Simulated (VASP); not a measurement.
Set up this calculation in VASP 6.6.1, as the native input.

| Item | Value |
| --- | --- |
| Task | relaxation of cell and atoms |
| Functional | PBE |
| Potentials or basis | VASP PAW PBE potentials, release 64 (Si, Sn_d) |
| Cutoff | 500 eV |
| k mesh | 4 × 4 × 4 |
| Occupations | gaussian, width 0.2 eV |
| Spin | no spin polarisation |
| Dipole correction | no |
| Further INCAR settings | ALGO = Normal; EDIFF = 1e-07; IBRION = 2; EDIFFG = -0.08; NSW = 36; ISIF = 3 |

The structure of Si4Sn lies in POSCAR:

```
Si4Sn
1.0
    2.6294059900      1.5180882600      4.1308101900
   -2.6294059900      1.5180882600      4.1308101900
    0.0000000000     -3.0361765100      4.1308101900
Si Sn
4 1
Direct
    0.0000000000      0.0000000000      0.5000000000
    0.5000000000      0.0000000000      0.0000000000
    0.0000000000      0.5000000000      0.0000000000
    0.0000000000      0.0000000000      0.0000000000
    0.5000000000      0.5000000000      0.5000000000
```

The cell was generated, and may not be a known phase.

The input as run:

INCAR

```
SYSTEM = Si4Sn
PREC = Accurate
ENCUT = 500
EDIFF = 1E-7
ISMEAR = 0
SIGMA = 0.2
LREAL = .False.
LASPH = .True.
NELM = 120
ALGO = Normal
ISIF = 3
LWAVE = .False.
LCHARG = .False.
GGA = PE
IBRION = 2
NSW = 36
EDIFFG = -0.08
GGA_COMPAT = .False.
NELMIN = 4
```

KPOINTS

```
Automatic mesh
0
Gamma
  4 4 4
  0 0 0
```

Potentials or basis: VASP PAW PBE potentials, release 64 (Si, Sn_d).

Command:

```console
$ cat potpaw_PBE.64/Si/POTCAR potpaw_PBE.64/Sn_d/POTCAR > POTCAR
$ mpirun -np 1 vasp_std > vasp.out
```

It gave:

```json
{
  "Relaxed volume": "20.28 Å³/atom",
  "Relaxed cell": "a = 4.832 Å, b = 4.832 Å, c = 4.832 Å, α = 73.72°, β = 73.72°, γ = 73.72°",
  "Space group after relaxing (to 0.1 Å)": "R-3m (No. 166)",
  "Energy gained by relaxing": "219.0 meV/atom",
  "Ionic steps": "8",
  "Pressure after relaxing": "0.0 GPa",
  "Band gap on the k mesh": "zero (bands 15 and 16 overlap by 2.16 eV)"
}
```

Caveat: the k points lie up to 0.35 Å⁻¹ apart in the final cell, too coarse for converged energies and pressures of a metal; spin-orbit coupling is left out, which moves the levels of the heavy elements.

Wall time 4.4 min on 1 thread of Intel Xeon 8481C, on a shared host, peak memory 0.25 GiB.
